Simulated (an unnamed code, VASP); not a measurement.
## SrTiO3 in VASP and in the unnamed code

```
CELL_PARAMETERS angstrom
-2.75550 2.75550 3.89800
2.75550 -2.75550 3.89800
2.75550 2.75550 -3.89800
ATOMIC_POSITIONS crystal
Sr 0.75000 0.25000 0.50000
Sr 0.25000 0.75000 0.50000
Ti 0.00000 0.00000 0.00000
Ti 0.50000 0.50000 0.00000
O 0.25000 0.25000 0.00000
O 0.75000 0.75000 0.00000
O 0.74510 0.24510 0.99020
O 0.24510 0.25490 0.50000
O 0.25490 0.75490 0.00980
O 0.75490 0.74510 0.50000
```

Alike in both runs: task relaxation of cell and atoms; functional PBEsol; k mesh 8 × 8 × 8; occupations gaussian, width 0.02 eV; no spin polarisation.

|  | VASP | unnamed code |
| --- | --- | --- |
| version | VASP 6.6.1 | unnamed code |
| potentials or method | VASP PAW PBE potentials, release 64 (Sr_sv, Ti_sv, O) | scalar-relativistic, plane waves, PAW |
| plane-wave cutoff (eV) | 600 | 420 |
| valence electrons in the cell | 80 | 80 |

The unnamed code gave:

| Property | Result |
| --- | --- |
| gap on the k mesh at the Fermi level, each at its own relaxed structure (eV) | 1.97 |
| relaxed volume (Å³/atom) | 11.76 |
| relaxed length of the cell vector where the two differ most in proportion (Å) | 5.504 |

Estimate VASP's values.

gap on the k mesh at the Fermi level, each at its own relaxed structure (eV): 1.92; relaxed volume (Å³/atom): 11.79; relaxed length of the cell vector where the two differ most in proportion (Å): 5.510.

VASP's potentials were made for PBE, not for PBEsol.

Run times:

- unnamed code: 227 s of wall time on 4 threads of an AMD EPYC (Zen 3), started by `dft run input.yaml --threads 4 --pin off --max-ram 10240MiB --backend cpu --events-out ev --progress --plain --runs-dir out`.

Each time is that of a single run on a host shared with other jobs, which can slow it. The unnamed code's time covers its whole relaxation, of 15 steps. The unnamed code was a development build. These times show the scale of the cost.
